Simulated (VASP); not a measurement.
# Si2W (I4/mmm) in VASP: single point with PBEsol

Aim: the single point of Si2W with PBEsol.

All numbers are computed with VASP 6.6.1; they aren't measurements. Logs are shortened: lines on timing, memory, paths and dates and some standing lists are left out, and cuts for length are marked.

### Step 1. The cell of the first run

Symmetry: I4/mmm, No. 139, tetragonal system. The conventional cell has a = 3.203 Å, b = 3.203 Å, c = 7.816 Å, α = 90.00°, β = 90.00°, γ = 90.00°. W (site symmetry 4/mmm) has 10 Si at 2.61 Å and 4 W at 3.20 Å within 3.4 Å. Si (site symmetry 4mm) has 9 Si at 2.59 to 3.20 Å and 5 W at 2.61 Å within 3.4 Å.

### Step 2. Single point, PBEsol

The input, INCAR:

```
SYSTEM = Si2W
ALGO = Normal
EDIFF = 1E-6
ENCUT = 500
GGA = PS
GGA_COMPAT = .FALSE.
ISIF = 2
ISMEAR = 0
LASPH = .TRUE.
LCHARG = .FALSE.
LREAL = .FALSE.
LWAVE = .FALSE.
NBANDS = 18
NELM = 120
PREC = Accurate
SIGMA = 0.1
```

The input, KPOINTS:

```
k-points
0
G
  18 18 18
  0 0 0
```

The input, POSCAR:

```
Si2W
1.0
   -1.6012762476      1.6012762476      3.9078248982
    1.6012762476     -1.6012762476      3.9078248982
    1.6012762476      1.6012762476     -3.9078248982
W Si
1 2
Direct
    0.0000000000      0.0000000000      0.0000000000
    0.3345282314      0.3345282314      0.0000000000
    0.6654717686      0.6654717686      0.0000000000
```

Potentials or basis: VASP PAW PBE potentials, release 64 (W_sv, Si).

Started as:

```bash
> cat potpaw_PBE.64/W_sv/POTCAR potpaw_PBE.64/Si/POTCAR > POTCAR
> mpirun -np 1 vasp_std > vasp.out
```

OUTCAR:

```text
SYSTEM = Si2W
   EDIFF = 1E-6
   ENCUT = 500
   GGA = PS
   ISIF = 2
   ISMEAR = 0
   LASPH = .TRUE.
   LREAL = .FALSE.
   NELM = 120
   PREC = Accurate

 ion  position               nearest neighbor table
   1  0.000  0.000  0.000-   3 2.61   3 2.61   3 2.61   2 2.61   3 2.61   2 2.61   2 2.61   2 2.61
                             2 2.61   3 2.61
   2  0.335  0.335  0.000-   3 2.59   1 2.61   1 2.61   1 2.61   1 2.61   1 2.61   3 2.62   3 2.62
                             3 2.62   3 2.62
   3  0.665  0.665  0.000-   2 2.59   1 2.61   1 2.61   1 2.61   1 2.61   1 2.61   2 2.62   2 2.62
                             2 2.62   2 2.62

  LATTYP: Found a body centered tetragonal cell.
 ALAT       =     3.2025524952
 C/A-ratio  =     2.4404439297

  Lattice vectors:

 A1 = (  -1.6012762476,   1.6012762476,   3.9078248982)
 A2 = (   1.6012762476,  -1.6012762476,   3.9078248982)
 A3 = (   1.6012762476,   1.6012762476,  -3.9078248982)

Analysis of symmetry for initial positions (statically):
=====================================================================
 Subroutine PRICEL returns:
 Original cell was already a primitive cell.

 Routine SETGRP: Setting up the symmetry group for a
 body centered tetragonal supercell.

 Subroutine GETGRP returns: Found 16 space group operations
 (whereof 16 operations were pure point group operations)
 out of a pool of 16 trial point group operations.

The static configuration has the point symmetry D_4h.

Analysis of symmetry for dynamics (positions and initial velocities):
=====================================================================
 Subroutine PRICEL returns:
 Original cell was already a primitive cell.

 Routine SETGRP: Setting up the symmetry group for a
 body centered tetragonal supercell.

 Subroutine GETGRP returns: Found 16 space group operations
 (whereof 16 operations were pure point group operations)
 out of a pool of 16 trial point group operations.

The dynamic configuration has the point symmetry D_4h.

 Subroutine INISYM returns: Found 16 space group operations
 (whereof 16 operations are pure point group operations),
 and found     1 'primitive' translations

----------------------------------------------------------------------------------------

                                     Primitive cell

  volume of cell :      40.0800

  direct lattice vectors                    reciprocal lattice vectors
    -1.601276248  1.601276248  3.907824898     0.000000000  0.312250932  0.127948415
     1.601276248 -1.601276248  3.907824898     0.312250932  0.000000000  0.127948415
     1.601276248  1.601276248 -3.907824898     0.312250932  0.312250932  0.000000000

  length of vectors
     4.516554735  4.516554735  4.516554735     0.337448427  0.337448427  0.441589502

  position of ions in fractional coordinates (direct lattice)
     0.000000000  0.000000000  0.000000000
     0.334528231  0.334528231  0.000000000
     0.665471769  0.665471769  0.000000000

  ion indices of the primitive-cell ions
   primitive index   ion index
                 1           1
                 2           2
                 3           3

----------------------------------------------------------------------------------------

 KPOINTS: k-points

Automatic generation of k-mesh.
 Grid dimensions read from file:
 generate k-points for:   18   18   18

 Generating k-lattice:

  Cartesian coordinates                     Fractional coordinates (reciprocal lattice)
     0.000000000  0.017347274  0.007108245     0.055555556 -0.000000000  0.000000000
     0.017347274  0.000000000  0.007108245    -0.000000000  0.055555556  0.000000000
     0.017347274  0.017347274  0.000000000     0.000000000  0.000000000  0.055555556

  Length of vectors
     0.018747135  0.018747135  0.024532750

  Shift w.r.t. Gamma in fractional coordinates (k-lattice)
     0.000000000  0.000000000  0.000000000

 Subroutine IBZKPT returns following result:
 ===========================================

 Found    480 irreducible k-points:

 Following reciprocal coordinates:
            Coordinates               Weight
  0.000000  0.000000  0.000000      1.000000
  0.055556  0.000000 -0.000000      8.000000
  0.111111  0.000000 -0.000000      8.000000
  0.166667 -0.000000  0.000000      8.000000
  0.222222  0.000000 -0.000000      8.000000
  0.277778  0.000000  0.000000      8.000000
[... 16 lines left out ...]
 -0.277778  0.055556 -0.000000     16.000000
 -0.222222  0.055556  0.000000     16.000000
 [... further k-points ...]
   k-points           NKPTS =    480   k-points in BZ     NKDIM =    480   number of bands    NBANDS=     18
   number of dos      NEDOS =    301   number of ions     NIONS =      3
   total plane-waves  NPLWV =  46656
   dimension x,y,z NGX =    36 NGY =   36 NGZ =   36
   dimension x,y,z NGXF=    72 NGYF=   72 NGZF=   72
   ions per type =               1   2
   NGX,Y,Z   is equivalent  to a cutoff of  13.25, 13.25, 13.25 a.u.
   NGXF,Y,Z  is equivalent  to a cutoff of  26.50, 26.50, 26.50 a.u.
 SYSTEM =  Si2W
   PREC   = accura    normal or accurate (medium, high low for compatibility)
   ISTART =      0    job   : 0-new  1-cont  2-samecut
   ICHARG =      2    charge: 1-file 2-atom 10-const
   ISPIN  =      1    spin polarized calculation?
   LNONCOLLINEAR =      F non collinear calculations
   LSORBIT =      F    spin-orbit coupling
   LASPH  =      T    aspherical Exc in radial PAW
   ENCUT  =  500.0 eV  36.75 Ry    6.06 a.u.   8.23  8.23  8.23*2*pi/ulx,y,z
   NELM   =    120;   NELMIN=  2; NELMDL= -5     # of ELM steps
   EDIFF  = 0.1E-05   stopping-criterion for ELM
   LREAL  =      F    real-space projection
   EDIFFG = 0.1E-04   stopping-criterion for IOM
   NSW    =      0    number of steps for IOM
   IBRION =     -1    ionic relax: 0-MD 1-quasi-New 2-CG
   NFREE  =      0    steps in history (QN), initial steepest desc. (CG)
   ISIF   =      2    stress and relaxation
   ISYM   =      2    0-nonsym 1-usesym 2-fastsym
   POTIM  = 0.5000    time-step for ionic-motion
   TEBEG  =    0.0;   TEEND  =   0.0 temperature during run
   PSTRESS=    0.0 pullay stress
   NELECT =      22.0000    total number of electrons
   NUPDOWN=      -1.0000    fix difference up-down
   EMIN   =  10.00;   EMAX   =-10.00  energy-range for DOS
   EFERMI =   0.00;   METHOD = LEGACY
   ISMEAR =     0;   SIGMA  =   0.10  broadening in eV -4-tet -1-fermi 0-gaus
   EFERMI_NEDOS =   21; number of points for ismear=-14 and -15
   IALGO  =     38    algorithm
   IMIX   =      4    mixing-type and parameters
     AMIX     =   0.40;   BMIX     =  1.00
     AMIX_MAG =   1.60;   BMIX_MAG =  1.00
  volume/ion in A,a.u.               =      13.36        90.16
  Fermi-wavevector in a.u.,A,eV,Ry     =   1.340417  2.533020 24.445821  1.796717
  Thomas-Fermi vector in A             =   2.468731
   LORBIT       =      0    0 simple, 1 ext, 2 COOP (PROOUT), +10 PAW based schemes
   GGA     = PS    functional components
   LHFCALC =     F    Hartree Fock is set to
   AEXX    =    0.0000 exact exchange contribution
   IVDW    =     0    specifies the selected vdW correction
   LEPSILON=     F    determine dielectric tensor
   LRPA    =     F    only Hartree local field effects (RPA)
 non-spin polarized calculation
 Gauss-broadening in eV      SIGMA  =   0.10
  energy-cutoff  :      500.00
  volume of cell :       40.08
 maximum number of plane-waves:      1034
 NGX is ok and might be reduce to    36
   NGX = 17   NGY = 17   NGZ = 17

 number of electron      21.9999999 magnetization

 Free energy of the ion-electron system (eV)
  ---------------------------------------------------
  ext. energy  EPLUGINS =         0.00000000
  ---------------------------------------------------
  free energy    TOTEN  =       -26.64076419 eV

  energy without entropy =      -26.63987658  energy(sigma->0) =      -26.64032038

 E-fermi :  11.9881     XC(G=0): -12.6485

 val. band max:       11.9622994235   @ k =  -0.3889   0.5000   0.3333
 cond. band min:      12.0398317525   @ k =  -0.3889  -0.4444   0.3333
 fundamental gap:      0.0775323290
 Fermi energy:        11.9881276196

 k-point     1 :       0.0000    0.0000    0.0000
  band No.  band energies     occupation
      1     -61.7976      2.00000
      2     -26.0732      2.00000
      3     -26.0436      2.00000
      4     -26.0436      2.00000
      5      -2.1587      2.00000
      6       5.0674      2.00000
[... 10 lines left out ...]
     17      17.7379      0.00000
     18      17.7379      0.00000

 k-point     2 :       0.0556    0.0000   -0.0000
  band No.  band energies     occupation
      1     -61.7974      2.00000
      2     -26.0727      2.00000
      3     -26.0506      2.00000
      4     -26.0429      2.00000
      5      -2.0990      2.00000
      6       5.0744      2.00000
[... 10 lines left out ...]
     17      17.7418      0.00000
     18      17.9649      0.00000

 k-point     3 :       0.1111    0.0000   -0.0000
  band No.  band energies     occupation
      1     -61.7967      2.00000
      2     -26.0715      2.00000
      3     -26.0704      2.00000
      4     -26.0411      2.00000
      5      -1.9212      2.00000
      6       5.0858      2.00000
[... 10 lines left out ...]
     17      17.7985      0.00000
     18      18.5164      0.00000

 k-point     4 :       0.1667   -0.0000    0.0000
  band No.  band energies     occupation
      1     -61.7956      2.00000
      2     -26.1014      2.00000
      3     -26.0689      2.00000
      4     -26.0383      2.00000
      5      -1.6293      2.00000
      6       5.0670      2.00000
[... 375 lines left out ...]
      4     -26.0344      2.00000
      5      -0.1857      2.00000
      6       4.2564      2.00000
[... 10 lines left out ...]
     17      19.3630      0.00000
     18      20.2958      0.00000

 k-point    23 :      -0.2778    0.0556   -0.0000
  band No.  band energies     occupation
      1     -61.7926      2.00000
      2     -26.1774      2.00000
      3     -26.0616      2.00000
      4     -26.0379      2.00000
      5      -0.7583      2.00000
      6       4.8407      2.00000
[... 10 lines left out ...]
     17      19.0800      0.00000
     18      20.1245      0.00000

 k-point    24 :      -0.2222    0.0556    0.0000
  band No.  band energies     occupation
      1     -61.7940      2.00000
      2     -26.1380      2.00000
      3     -26.0647      2.00000
      4     -26.0417      2.00000
      5      -1.2410      2.00000
      6       5.2158      2.00000
[... 10 lines left out ...]
     17      18.3708      0.00000
     18      20.2407      0.00000

 [... further k-points ...]
[... 5 lines left out ...]
  --------------------------------------------------------------------------------------
  -------------------------------------------------------------------------------------
  Total        0.0841682      0.0841682      0.0710103      0.0000000      0.0000000     -0.0000000
  in kB        3.3645832      3.3645832      2.8386001      0.0000000      0.0000000     -0.0000000
  external PRESSURE =       3.1892555 kB  Pullay stress =       0.0000000 kB

 VOLUME and BASIS-vectors are now :
 -----------------------------------------------------------------------------
  energy-cutoff  :      500.00
  volume of cell :       40.08
      direct lattice vectors                 reciprocal lattice vectors
    -1.601276248  1.601276248  3.907824898     0.000000000  0.312250932  0.127948415
     1.601276248 -1.601276248  3.907824898     0.312250932  0.000000000  0.127948415
     1.601276248  1.601276248 -3.907824898     0.312250932  0.312250932  0.000000000

 POSITION                                       TOTAL-FORCE (eV/Angst)
 -----------------------------------------------------------------------------------
      0.00000      0.00000      0.00000        -0.000000     -0.000000      0.000000
      0.00000      0.00000      2.61456        -0.000000     -0.000000     -0.006141
      0.00000      0.00000      5.20109         0.000000      0.000000      0.006141
 -----------------------------------------------------------------------------------
    total drift:                               -0.000000      0.000000     -0.000000

  FREE ENERGIE OF THE ION-ELECTRON SYSTEM (eV)
  ---------------------------------------------------
  free  energy   TOTEN  =       -26.6407641879 eV

  energy  without entropy=      -26.6398765775  energy(sigma->0) =      -26.64032038
```

It took 4.9 min on 1 thread of Intel Xeon 8481C, shared host; peak memory 0.45 GiB.

What came out:

```
Free energy            : -26.6408 eV
Pressure               : 0.3 GPa
Largest force          : 0.006 eV/Å
Band gap on the k mesh : zero (bands 11 and 12 overlap by 1.30 eV)
```

Forces in eV/Å, atoms in the order of the input:
```
W    0.000  0.000  0.000
Si   0.000  0.000 -0.006
Si   0.000  0.000  0.006
```

Caveat: the PAW data sets were made with another functional, which shifts forces and pressure a little; spin-orbit coupling is left out, which moves the levels of the heavy elements.

The gap in the log of VASP goes by the Fermi energy; the results here count the filled bands.